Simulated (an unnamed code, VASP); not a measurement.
# One calculation of LiBBr4, two programs

```
Li B Br
1.0
     4.37169    0.00000    0.00000
    -2.18585    3.78600    0.00000
     0.00000    0.00000   12.87145
Li B Br
1 1 4
Direct
  0.66667 0.33333 0.50000
  0.00000 0.00000 0.00000
  0.66667 0.33333 0.19645
  0.66667 0.33333 0.80355
  0.66667 0.33333 0.00000
  0.33333 0.66667 0.50000
```

Alike in both runs: functional PBE; k mesh 6 × 6 × 4; occupations gaussian, width 0.02 eV; no spin polarisation.

The unnamed code relaxed the structure, and its values are those at the end. VASP's run is a single point on that final structure, the one shown.

```csv
,VASP,unnamed code
version,VASP 6.6.1,unnamed code
potentials or method,"VASP PAW PBE potentials, release 64 (Li_sv, B, Br)","scalar-relativistic, plane waves, PAW"
plane-wave cutoff (eV),520,420
valence electrons in the cell,34,34
```

```csv
,VASP,unnamed code,unnamed code less VASP
gap on the k mesh at the Fermi level (eV),1.31,1.31,0.000
least direct gap on the mesh (eV),1.55,1.55,-0.001
```

Noted on VASP's run: the cutoff is under 1.25 times that of the potentials, so the pressure is a little rough.

How long it took:

- unnamed code: 22 s of wall time on 1 thread of an AMD EPYC 9R45 (Zen 5), started by `dft run input.yaml --threads 1 --pin off --max-ram 2560MiB --backend cpu --events-out ev --progress --plain --runs-dir out`.

Each run was timed once on a shared host, so it is rough. The unnamed code's time covers its whole relaxation, of 6 steps. The unnamed code was a development build.
